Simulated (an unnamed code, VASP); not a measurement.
# One calculation of Al2GaN3, two programs

```
CELL_PARAMETERS angstrom
5.69148 -1.55393 0.00156
5.69148 1.55393 0.00156
-1.87832 0.00000 7.11172
ATOMIC_POSITIONS crystal
Al 0.94424 0.94424 0.38925
Al 0.88894 0.88894 0.77666
Al 0.22312 0.22312 0.44444
Al 0.55401 0.55401 0.11317
Ga 0.27716 0.27716 0.05763
Ga 0.60964 0.60964 0.72171
N 0.14746 0.14746 0.18508
N 0.48149 0.48149 0.85271
N 0.81833 0.81833 0.51505
N 0.76457 0.76457 0.90148
N 0.09525 0.09525 0.56428
N 0.43117 0.43117 0.24333
```

Alike in both runs: task single point; functional r2SCAN; k mesh 8 × 8 × 4; occupations gaussian, width 0.02 eV; no spin polarisation.

```csv
,VASP,unnamed code
version,VASP 6.6.1,unnamed code
potentials or method,"VASP PAW PBE potentials, release 64 (Al, Ga_d, N)","scalar-relativistic, plane waves, PAW"
plane-wave cutoff (eV),520,500
valence electrons in the cell,68,68
```

The unnamed code gave:

```
gap on the k mesh at the Fermi level (eV) : 4.07
least direct gap on the mesh (eV)         : 4.07
pressure (GPa)                            : 5.0
rms of the force components (eV/Å)        : 0.001
```

Question: Estimate VASP's values.

Answer: gap on the k mesh at the Fermi level (eV): 4.09; least direct gap on the mesh (eV): 4.09; pressure (GPa): 5.2; rms of the force components (eV/Å): 0.031.

VASP's potentials were made for PBE, not for r2SCAN. Atom by atom the forces differ by 0.031 eV/Å (rms over components).

Time and hardware:

|  | VASP | unnamed code |
| --- | --- | --- |
| wall time | not given | 164 s |
| run on | 1 core | 2 threads |
| processor | AMD EPYC 9R14 (Zen 4) | Intel Xeon at 2.5 GHz (Skylake/Cascade Lake) |
| launch command | `mpirun -np 1 vasp_std > vasp.out` | `dft run input.yaml --threads 2 --pin off --max-ram 5120MiB --backend cpu --events-out ev --progress --plain --runs-dir out` |

Each time is that of a single run on a shared host, so it is rough. A time includes anything else that the run computed. The unnamed code was a development build.
